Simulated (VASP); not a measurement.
A run of VASP 6.6.1 is set up as follows.

File INCAR:

```
SYSTEM = TiAl
  ALGO = Normal
  EDIFF = 1E-7
  ENCUT = 520
  GGA = CA
  ISIF = 2
  ISMEAR = 0
  LASPH = .TRUE.
  LCHARG = .FALSE.
  LREAL = .FALSE.
  LWAVE = .FALSE.
  NBANDS = 14
  NELM = 80
  PREC = Accurate
  SIGMA = 0.15
```

File KPOINTS:

```
k-points
0
G
  21 21 12
  0 0 0
```

The input POSCAR:

```
TiAl
1.0
    2.7349265319      0.0000000000      0.0000000000
   -1.3674632659      2.3685158541      0.0000000000
    0.0000000000      0.0000000000      4.4642272374
Ti Al
1 1
Direct
    0.0000000000      0.0000000000      0.0000000000
    0.3333333333      0.6666666667      0.5000000000
```

Potentials or basis: VASP PAW LDA potentials, release 64 (Ti_sv, Al).

The run is started by

```console
$ cat potpaw_LDA.64/Ti_sv/POTCAR potpaw_LDA.64/Al/POTCAR > POTCAR
$ mpirun -np 1 vasp_std > vasp.out
```

What does it give for the pressure?

11.6 GPa.

What does it give for the band gap on the k mesh?

Zero (an odd number of electrons rules out a gap without spin polarisation).

Stress tensor (GPa, compression positive):
```
10.84  0.00  0.00
 0.00 10.84  0.00
 0.00  0.00 13.03
```

Caveat: the cell stands under pressure.

Time and hardware: the LDA single point behind this (2 atoms in its input) took 45 s (wall time) on one MPI rank of Intel Xeon 6975P-C (Granite Rapids). The host was shared with other jobs, which can slow a run.
